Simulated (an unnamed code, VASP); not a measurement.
GaSb: VASP beside the unnamed code

```
Ga Sb
1.0
     0.00000    3.02446    3.02446
     3.02446    0.00000    3.02446
     3.02446    3.02446    0.00000
Ga Sb
1 1
Direct
  0.00000 0.00000 0.00000
  0.25000 0.25000 0.25000
```

Alike in both runs: functional LDA; k mesh 12 × 12 × 12; occupations gaussian, width 0.1 eV; no spin polarisation.

The unnamed code relaxed the structure, and its values are those at the end. VASP's run is a single point on that final structure, the one shown.

```csv
,VASP,unnamed code
version,VASP 6.6.1,unnamed code
potentials or method,"VASP PAW LDA potentials, release 64 (Ga_d, Sb_d_GW)","scalar-relativistic, plane waves, PAW"
plane-wave cutoff (eV),500,420
valence electrons in the cell,28,28
```

```tsv
	VASP	unnamed code	unnamed code less VASP
pressure (GPa)	0.0	0.0	-0.05
```

The unnamed code warns that its potentials were made for another functional, while VASP's fit it. LDA's correlation is that of Perdew and Zunger in VASP and of Perdew and Wang (1992) in the unnamed code.

Spin-orbit coupling is off throughout.

Time and hardware:

|  | VASP | unnamed code |
| --- | --- | --- |
| wall time | not given | 13 s |
| run on | 1 core | 2 threads |
| processor | Intel Xeon Platinum 8259CL (Skylake/Cascade Lake) | AMD EPYC 7R13 (Zen 3) |
| launch command | `mpirun -np 1 vasp_std > vasp.out` | `dft run input.yaml --threads 2 --pin off --max-ram 32768MiB --backend cpu --events-out ev --progress --plain --runs-dir out` |

Each time is that of a single run on a host shared with other jobs, which can slow it. The unnamed code's time covers its whole relaxation, of 5 steps. The unnamed code was a development build.
